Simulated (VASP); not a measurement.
# TeRu (Fm-3m) in VASP: single point with PBE+U

Aim: the single point of TeRu with PBE+U.

All numbers are computed with VASP 6.6.1; they aren't measurements. Logs are shortened: lines on timing, memory, paths and dates and some standing lists are left out, and cuts for length are marked.

## 1. The cell of the first run

Symmetry: Fm-3m, No. 225, cubic system. The conventional cell has a = 5.738 Å, b = 5.738 Å, c = 5.738 Å, α = 90.00°, β = 90.00°, γ = 90.00°. Within 3.8 Å of Ru (site symmetry m-3m) lie 6 Te at 2.87 Å. Te (site symmetry m-3m) has 6 Ru at 2.87 Å within 3.8 Å.

## 2. Single point, PBE+U, collinear spin

Contents of INCAR:

```
ALGO = Normal
EDIFF = 1E-6
ENCUT = 500
GGA = PE
GGA_COMPAT = F
ISIF = 2
ISMEAR = 0
ISPIN = 2
LASPH = T
LCHARG = T
LDAU = T
LDAUJ = 0 0
LDAUL = 2 -1
LDAUPRINT = 1
LDAUTYPE = 2
LDAUU = 4 0
LELF = T
LMAXMIX = 4
LORBIT = 11
LREAL = F
LVHAR = T
LWAVE = F
MAGMOM = -0.09 0
NBANDS = 21
NELM = 200
PREC = Accurate
SIGMA = 0.05
```

Contents of KPOINTS:

```
k-points
0
Gamma
  6 6 6
```

Contents of POSCAR:

```
TeRu
1.0
    0.0000000000      2.8688747200      2.8688747200
    2.8688747200      0.0000000000      2.8688747200
    2.8688747200      2.8688747200      0.0000000000
Ru Te
1 1
Direct
    0.5000000000      0.5000000000      0.5000000000
    0.0000000000      0.0000000000      0.0000000000
```

Potentials or basis: VASP PAW PBE potentials, release 64 (Ru_pv, Te).

Run with:

```sh
$ cat potpaw_PBE.64/Ru_pv/POTCAR potpaw_PBE.64/Te/POTCAR > POTCAR
$ mpirun -np 1 vasp_std > vasp.out
```

OUTCAR:

```text
EDIFF = 1E-6
   ENCUT = 500
   GGA = PE
   ISIF = 2
   ISMEAR = 0
   ISPIN = 2
   LASPH = T
   LORBIT = 11
   LREAL = F
   NELM = 200
   PREC = Accurate

 ion  position               nearest neighbor table
   1  0.500  0.500  0.500-   2 2.87   2 2.87   2 2.87   2 2.87   2 2.87   2 2.87
   2  0.000  0.000  0.000-   1 2.87   1 2.87   1 2.87   1 2.87   1 2.87   1 2.87

  LATTYP: Found a face centered cubic cell.
 ALAT       =     5.7377494400

  Lattice vectors:

 A1 = (   0.0000000000,   2.8688747200,   2.8688747200)
 A2 = (   2.8688747200,   0.0000000000,   2.8688747200)
 A3 = (   2.8688747200,   2.8688747200,   0.0000000000)

Analysis of symmetry for initial positions (statically):
=====================================================================
 Subroutine PRICEL returns:
 Original cell was already a primitive cell.

 Routine SETGRP: Setting up the symmetry group for a
 face centered cubic supercell.

 Subroutine GETGRP returns: Found 48 space group operations
 (whereof 48 operations were pure point group operations)
 out of a pool of 48 trial point group operations.

The static configuration has the point symmetry O_h .

Analysis of symmetry for dynamics (positions and initial velocities):
=====================================================================
 Subroutine PRICEL returns:
 Original cell was already a primitive cell.

 Routine SETGRP: Setting up the symmetry group for a
 face centered cubic supercell.

 Subroutine GETGRP returns: Found 48 space group operations
 (whereof 48 operations were pure point group operations)
 out of a pool of 48 trial point group operations.

The dynamic configuration has the point symmetry O_h .

Analysis of structural, dynamic, and magnetic symmetry:
=====================================================================
 Subroutine PRICEL returns:
 Original cell was already a primitive cell.

 Routine SETGRP: Setting up the symmetry group for a
 face centered cubic supercell.

 Subroutine GETGRP returns: Found 48 space group operations
 (whereof 48 operations were pure point group operations)
 out of a pool of 48 trial point group operations.

The overall configuration has the point symmetry O_h .

 Subroutine INISYM returns: Found 48 space group operations
 (whereof 48 operations are pure point group operations),
 and found     1 'primitive' translations

----------------------------------------------------------------------------------------

                                     Primitive cell

  volume of cell :      47.2242

  direct lattice vectors                    reciprocal lattice vectors
     0.000000000  2.868874720  2.868874720    -0.174284362  0.174284362  0.174284362
     2.868874720  0.000000000  2.868874720     0.174284362 -0.174284362  0.174284362
     2.868874720  2.868874720  0.000000000     0.174284362  0.174284362 -0.174284362

  length of vectors
     4.057201538  4.057201538  4.057201538     0.301869370  0.301869370  0.301869370

  position of ions in fractional coordinates (direct lattice)
     0.500000000  0.500000000  0.500000000
     0.000000000  0.000000000  0.000000000

  ion indices of the primitive-cell ions
   primitive index   ion index
                 1           1
                 2           2

----------------------------------------------------------------------------------------

 KPOINTS: k-points

Automatic generation of k-mesh.
 Grid dimensions read from file:
[... 62 lines left out ...]
   ISIF   =      2    stress and relaxation
   ISYM   =      2    0-nonsym 1-usesym 2-fastsym
   POTIM  = 0.5000    time-step for ionic-motion
   TEBEG  =    0.0;   TEEND  =   0.0 temperature during run
   PSTRESS=    0.0 pullay stress
   NELECT =      20.0000    total number of electrons
   NUPDOWN=      -1.0000    fix difference up-down
   EMIN   =  10.00;   EMAX   =-10.00  energy-range for DOS
   EFERMI =   0.00;   METHOD = LEGACY
   ISMEAR =     0;   SIGMA  =   0.05  broadening in eV -4-tet -1-fermi 0-gaus
   EFERMI_NEDOS =   21; number of points for ismear=-14 and -15
   IALGO  =     38    algorithm
   IMIX   =      4    mixing-type and parameters
     AMIX     =   0.40;   BMIX     =  1.00
     AMIX_MAG =   1.60;   BMIX_MAG =  1.00
  volume/ion in A,a.u.               =      23.61       159.34
  Fermi-wavevector in a.u.,A,eV,Ry     =   1.229410  2.323247 20.564496  1.511448
  Thomas-Fermi vector in A             =   2.364298
   LORBIT       =     11    0 simple, 1 ext, 2 COOP (PROOUT), +10 PAW based schemes
 LDA+U is selected, type is set to LDAUTYPE =  2
   angular momentum for each species LDAUL =     2   -1
   U (eV)           for each species LDAUU =   4.0  0.0
   J (eV)           for each species LDAUJ =   0.0  0.0
   GGA     = PE    functional components
   LHFCALC =     F    Hartree Fock is set to
   AEXX    =    0.0000 exact exchange contribution
   IVDW    =     0    specifies the selected vdW correction
   LEPSILON=     F    determine dielectric tensor
   LRPA    =     F    only Hartree local field effects (RPA)
 spin polarized calculation
 Gauss-broadening in eV      SIGMA  =   0.05
  energy-cutoff  :      500.00
  volume of cell :       47.22
 maximum number of plane-waves:      1243
 NGX is ok and might be reduce to    30

 number of electron      19.9999998 magnetization      -0.0017444

atom =   1  type =  1  l = 2

 onsite density matrix

spin component  1

  0.8395  0.0000  0.0000  0.0000  0.0000
  0.0000  0.8395  0.0000  0.0000  0.0000
  0.0000  0.0000  0.2883  0.0000 -0.0000
  0.0000  0.0000  0.0000  0.8395  0.0000
  0.0000  0.0000 -0.0000  0.0000  0.2883

spin component  2

  0.8396  0.0000  0.0000  0.0000  0.0000
  0.0000  0.8396  0.0000  0.0000  0.0000
  0.0000  0.0000  0.2870  0.0000 -0.0000
  0.0000  0.0000  0.0000  0.8396  0.0000
  0.0000  0.0000 -0.0000  0.0000  0.2870

 occupancies and eigenvectors

  o =  0.2870  v =  0.0000  0.0000  0.0000  0.0000  0.0000  0.0000  0.0000  0.9838  0.0000  0.1794      0.0000  0.0000  0.0000  0.0000  0.0000  0.0000  0.0000  0.0000  0.0000  0.0000
  o =  0.2870  v =  0.0000  0.0000  0.0000  0.0000  0.0000  0.0000  0.0000  0.1794 -0.0000 -0.9838      0.0000  0.0000  0.0000  0.0000  0.0000  0.0000  0.0000  0.0000  0.0000  0.0000
  o =  0.2883  v =  0.0000 -0.0000 -0.2930 -0.0000 -0.9561  0.0000  0.0000  0.0000  0.0000  0.0000      0.0000  0.0000  0.0000  0.0000  0.0000  0.0000  0.0000  0.0000  0.0000  0.0000
  o =  0.2883  v =  0.0000  0.0000 -0.9561 -0.0000  0.2930  0.0000  0.0000  0.0000  0.0000  0.0000      0.0000  0.0000  0.0000  0.0000  0.0000  0.0000  0.0000  0.0000  0.0000  0.0000
  o =  0.8395  v =  0.0000 -0.9946  0.0000 -0.1033  0.0000  0.0000  0.0000  0.0000  0.0000  0.0000      0.0000  0.0000  0.0000  0.0000  0.0000  0.0000  0.0000  0.0000  0.0000  0.0000
  o =  0.8395  v =  0.0000 -0.1033 -0.0000  0.9946  0.0000  0.0000  0.0000  0.0000  0.0000  0.0000      0.0000  0.0000  0.0000  0.0000  0.0000  0.0000  0.0000  0.0000  0.0000  0.0000
  o =  0.8395  v =  1.0000  0.0000  0.0000  0.0000  0.0000  0.0000  0.0000  0.0000  0.0000  0.0000      0.0000  0.0000  0.0000  0.0000  0.0000  0.0000  0.0000  0.0000  0.0000  0.0000
  o =  0.8396  v =  0.0000  0.0000  0.0000  0.0000  0.0000  0.0000  0.5624 -0.0000  0.8268 -0.0000      0.0000  0.0000  0.0000  0.0000  0.0000  0.0000  0.0000  0.0000  0.0000  0.0000
  o =  0.8396  v =  0.0000  0.0000  0.0000  0.0000  0.0000  1.0000  0.0000  0.0000  0.0000  0.0000      0.0000  0.0000  0.0000  0.0000  0.0000  0.0000  0.0000  0.0000  0.0000  0.0000
  o =  0.8396  v =  0.0000  0.0000  0.0000  0.0000  0.0000  0.0000  0.8268 -0.0000 -0.5624  0.0000      0.0000  0.0000  0.0000  0.0000  0.0000  0.0000  0.0000  0.0000  0.0000  0.0000

 number of electron      19.9999998 magnetization       0.0000675

 Free energy of the ion-electron system (eV)
  ---------------------------------------------------
  ext. energy  EPLUGINS =         0.00000000
  ---------------------------------------------------
  free energy    TOTEN  =        -7.21793567 eV

  energy without entropy =       -7.21466274  energy(sigma->0) =       -7.21629920

 E-fermi :   7.5038     XC(G=0): -10.7291

 val. band max:        7.5034414430   @ k =   0.1667   0.1667   0.0000
 cond. band min:       7.5205100778   @ k =  -0.1667   0.1667   0.0000
 fundamental gap:      0.0170686348
 Fermi energy:         7.5038163393

 spin component 1

 k-point     1 :       0.0000    0.0000    0.0000
  band No.  band energies     occupation
      1     -33.9601      1.00000
      2     -33.9601      1.00000
      3     -33.9600      1.00000
      4      -4.7602      1.00000
      5       5.3934      1.00000
      6       5.3935      1.00000
[... 373 lines left out ...]
     20      21.6320      0.00000
     21      23.5511      0.00000
 Fermi energy:         7.5038163393

 spin component 2

 k-point     1 :       0.0000    0.0000    0.0000
  band No.  band energies     occupation
      1     -33.9582      1.00000
      2     -33.9582      1.00000
      3     -33.9582      1.00000
      4      -4.7616      1.00000
      5       5.3937      1.00000
      6       5.3938      1.00000
[... 373 lines left out ...]
     20      21.6304      0.00000
     21      23.5510      0.00000

------------------------ aborting loop because EDIFF is reached ----------------------------------------

  FORCE on cell =-STRESS in cart. coord.  units (eV):
  Direction    XX          YY          ZZ          XY          YZ          ZX
  --------------------------------------------------------------------------------------
  -------------------------------------------------------------------------------------
  Total       -2.5022481     -2.5022481     -2.5022481      0.0000000      0.0000000      0.0000000
  in kB      -84.8938443    -84.8938443    -84.8938443      0.0000000      0.0000000      0.0000000
  external PRESSURE =     -84.8938443 kB  Pullay stress =       0.0000000 kB

 VOLUME and BASIS-vectors are now :
 -----------------------------------------------------------------------------
  energy-cutoff  :      500.00
  volume of cell :       47.22
      direct lattice vectors                 reciprocal lattice vectors
     0.000000000  2.868874720  2.868874720    -0.174284362  0.174284362  0.174284362
     2.868874720  0.000000000  2.868874720     0.174284362 -0.174284362  0.174284362
     2.868874720  2.868874720  0.000000000     0.174284362  0.174284362 -0.174284362

 POSITION                                       TOTAL-FORCE (eV/Angst)
 -----------------------------------------------------------------------------------
      2.86887      2.86887      2.86887         0.000000     -0.000000     -0.000000
      0.00000      0.00000      0.00000        -0.000000      0.000000      0.000000
 -----------------------------------------------------------------------------------
    total drift:                                0.000000     -0.000000      0.000000

  FREE ENERGIE OF THE ION-ELECTRON SYSTEM (eV)
  ---------------------------------------------------
  free  energy   TOTEN  =        -7.2179356661 eV

  energy  without entropy=       -7.2146627432  energy(sigma->0) =       -7.21629920

 total charge

# of ion       s       p       d       tot
------------------------------------------
    1        0.223   6.096   6.142  12.460
    2        1.335   1.972   0.043   3.350
--------------------------------------------------
tot          1.558   8.068   6.185  15.810

 magnetization (x)

# of ion       s       p       d       tot
------------------------------------------
    1        0.000  -0.000   0.002   0.002
    2       -0.000  -0.001   0.000  -0.001
--------------------------------------------------
tot         -0.000  -0.001   0.002   0.000
```

It took 35 s on 1 thread of Intel Xeon (Emerald Rapids), shared host; peak memory 0.2 GiB.

What came out:

| Quantity | Value |
| --- | --- |
| Free energy | -7.2179 eV |
| Pressure | -8.5 GPa |
| Band gap on the k mesh | zero (filled and empty bands overlap) |
| Net moment | 0.00 μB per cell |
| Valence electrons inside the program's atomic spheres | Ru 12.46; Te 3.35 |

Eigenvalues of the final occupation matrices:
| site | spin | trace | eigenvalues |
| --- | --- | --- | --- |
| site 1 d | 1 | 3.10 | 0.29 0.29 0.84 0.84 0.84 |
| site 1 d | 2 | 3.09 | 0.29 0.29 0.84 0.84 0.84 |

Caveat: the cell stands under tension; spin-orbit coupling is left out, which moves the levels of the heavy elements; the U is typed as a test and isn't derived for this compound.
